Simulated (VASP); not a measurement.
Input of a VASP 6.6.1 run:

File INCAR:

```
SYSTEM = W8C8F
PREC = Accurate
ENCUT = 520
EDIFF = 1E-6
ISMEAR = 0
SIGMA = 0.15
LREAL = Auto
LASPH = .TRUE.
NELM = 60
ALGO = Normal
ISIF = 2
LWAVE = .FALSE.
LCHARG = .FALSE.
GGA = PS
NBANDS = 90
```

KPOINTS

```
Automatic mesh
0
G
  4 4 1
  0 0 0
```

File POSCAR:

```
W8C8F
1.0
    5.7877000000      0.0000000000      0.0000000000
   -2.8938500000      5.0122950000      0.0000000000
    0.0000000000      0.0000000000     17.2448500000
W C F
8 8 1
Direct
    0.0000000000      0.0000000000      0.0579883269
    0.0010860816     -0.0004889976      0.2220507572
   -0.0000000499      0.4999999002      0.0579883269
    0.0011340124      0.5023692740      0.2219970020
    0.5000000000      0.0000000000      0.0579883269
    0.4983106897     -0.0004983745      0.2220426388
    0.4999999501      0.4999999002      0.0579883269
    0.5001554364      0.5004059019      0.2225736379
    0.3334369048      0.1669173502      0.1337605140
    0.3318061542      0.1637259978      0.2867801112
    0.3334970251      0.6667811851      0.1337397542
    0.3317837216      0.6688959848      0.2867559880
    0.8334066915      0.1668545048      0.1354858987
    0.8336687160      0.1675458049      0.2948658875
    0.8332603077      0.6667939537      0.1337439873
    0.8369889711      0.6688957853      0.2867594093
   -0.1658955420      0.1687231099      0.3715000130
```

Potentials or basis: VASP PAW PBE potentials, release 64 (W_sv, C, F).

Launch:

```bash
$ cat potpaw_PBE.64/W_sv/POTCAR potpaw_PBE.64/C/POTCAR potpaw_PBE.64/F/POTCAR > POTCAR
$ mpirun -np 1 vasp_std > vasp.out
```

Estimate the largest force.

0.444 eV/Å.

Estimate the band gap on the k mesh.

zero (an odd number of electrons rules out a gap without spin polarisation).

Forces in eV/Å, atoms in the order of the input:
```
W   -0.100  0.067 -0.058
W   -0.029  0.015 -0.025
W   -0.001 -0.105 -0.065
W    0.000 -0.036 -0.022
W    0.098  0.067 -0.059
W    0.029  0.015 -0.025
W   -0.001  0.007 -0.079
W    0.001 -0.003 -0.026
C    0.000  0.002 -0.002
C    0.000 -0.007  0.101
C    0.001  0.000 -0.001
C   -0.006  0.001  0.102
C    0.001 -0.001  0.010
C    0.000 -0.008 -0.394
C   -0.001  0.000 -0.002
C    0.006  0.001  0.102
F    0.002 -0.013  0.444
```

Caveat: there is no dipole correction, which matters where the two faces differ; the PAW data sets were made with another functional, which shifts forces and pressure a little; spin-orbit coupling is left out, which moves the levels of the heavy elements; an odd number of electrons without spin polarisation forces a metal; a magnetic or distorted state may lie lower.

The PBEsol single point behind this (17 atoms in its input) needed 34 min of wall time on one MPI rank of Intel Xeon 8259CL. The host was shared, so the time is rough.
